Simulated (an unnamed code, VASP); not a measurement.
# Cs: VASP beside the unnamed code

Contents of INCAR:

```
ALGO = Normal
DIPOL = 0.5 0.5 0.500
EDIFF = 1E-6
ENCUT = 520
GGA = PS
IDIPOL = 3
ISIF = 2
ISMEAR = -1
LASPH = True
LCHARG = True
LDIPOL = True
LELF = True
LREAL = False
LVACPOTAV = True
LVHAR = True
LWAVE = False
NBANDS = 30
NELM = 60
PREC = Accurate
SIGMA = 0.1
```

File KPOINTS:

```
k-points
0
Gamma
  6 6 1
```

File POSCAR:

```
Cs
1.0
    8.5489140040      0.0000000000      0.0000000000
   -4.2744570020      7.4035767022      0.0000000000
    0.0000000000      0.0000000000     26.9802000000
Cs
5
Direct
    0.8333333330      0.1666666670      0.3706429336
    0.1666666670      0.8333333330      0.4353214666
    0.5000000000      0.5000000000      0.5000000000
    0.8333333330      0.1666666670      0.5646785334
    0.1666666670      0.8333333330      0.6293570664
```

Input for the unnamed code:

```yaml
crystal:
  lattice:
    - [8.548914004, 0.0, 0.0]
    - [-4.274457002, 7.4035767022, 0.0]
    - [0.0, 0.0, 26.9802]
  atoms:
    - { symbol: Cs, position: [0.833333333, 0.166666667, 0.3706429336] }
    - { symbol: Cs, position: [0.166666667, 0.833333333, 0.4353214666] }
    - { symbol: Cs, position: [0.5, 0.5, 0.5] }
    - { symbol: Cs, position: [0.833333333, 0.166666667, 0.5646785334] }
    - { symbol: Cs, position: [0.166666667, 0.833333333, 0.6293570664] }
kpoints:
  mp_grid: { grid: [6, 6, 1] }
scf:
  occupations: { method: fermi_dirac, width: 0.1 }
hamiltonian:
  xc: pbesol
  pseudopotentials: { kind: paw }
output:
  forces: true
  stress: true
  eigenvalues: true
  populations: true
efield:
  axis: 3
  amplitude: 0
  dipole_correction: true
```

Alike in both runs: task single point; functional PBEsol; k mesh 6 × 6 × 1; occupations fermi-dirac, width 0.1 eV; no spin polarisation.

|  | VASP | unnamed code |
| --- | --- | --- |
| version | VASP 6.6.1 | unnamed code |
| potentials or method | VASP PAW PBE potentials, release 64 (Cs_sv) | PAW with the unnamed code's default frozen-core files, scalar-relativistic |
| plane-wave cutoff (eV) | 520 | 420 |
| valence electrons in the cell | 45 | 45 |

|  | VASP | unnamed code | unnamed code less VASP |
| --- | --- | --- | --- |
| rms of the force components (eV/Å) | 0.012 | 0.012 | 0.0000 |

VASP's potentials were made for PBE, not for PBEsol. Atom by atom the forces differ by 0.000 eV/Å (rms over components). With one functional, cell and mesh, what is left measures potentials, basis and numerics.

Neither program's run includes spin-orbit coupling.

Time and hardware:

|  | VASP | unnamed code |
| --- | --- | --- |
| wall time | not given | 29 s |
| run on | 1 core | 2 threads |
| processor | Intel Xeon 8259CL | Arm Neoverse V1 |
| launch command | `mpirun -np 1 vasp_std > vasp.out` | `dft run input.yaml --threads 2 --pin off --max-ram 4096MiB --backend cpu --events-out ev --progress --plain --runs-dir out` |

Each run was timed once on a host shared with other jobs, which can slow it. A run may also have computed things that aren't shown. The unnamed code was a development build.
